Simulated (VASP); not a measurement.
Runs of VASP 6.6.1 on ZnO. The structure is that of space group P6_3mc (No. 186), or close to it. The cells are those of the table. 

```tsv
cell	gap on the mesh (eV)	pressure (GPa)	largest force (eV/Å)
a = 3.183, b = 3.183, c = 5.099 Å, angles 90.0, 90.0, 120.0°, 4 atoms	(a)	16.7	0.10
a = 3.249, b = 3.249, c = 5.206 Å, angles 90.0, 90.0, 120.0°, 4 atoms	0.79	5.8	0.07
a = 3.292, b = 3.292, c = 5.274 Å, angles 90.0, 90.0, 120.0°, 4 atoms	(c)	0.2	0.06
a = 3.205, b = 3.205, c = 5.135 Å, angles 90.0, 90.0, 120.0°, 4 atoms	(b)	12.7	0.09
a = 3.313, b = 3.313, c = 5.308 Å, angles 90.0, 90.0, 120.0°, 4 atoms	0.70	-2.2	0.05
```

Alike in all rows: task single point; level PBE; potentials or basis VASP PAW PBE potentials, release 64 (Zn, O); no spin polarisation; k mesh 7 × 7 × 4; cutoff (eV) 600; smearing methfessel-paxton 0.02 eV.

Q: Estimate the missing entries.

A: (a) 0.88; (b) 0.85; (c) 0.73.

Caveats: the cell stands under pressure (at least some runs); semilocal functionals underestimate gaps, and a narrow one can read as zero (at least some runs).

Time and hardware: 5 timed runs behind this (PBE single point; inputs of 4 atoms) took 30 to 56 s of wall time each (median 36 s), on one MPI rank of Intel Xeon 8481C. Launch command: `mpirun -np 1 vasp_std > vasp.out`. The hosts were shared, so the times are rough.
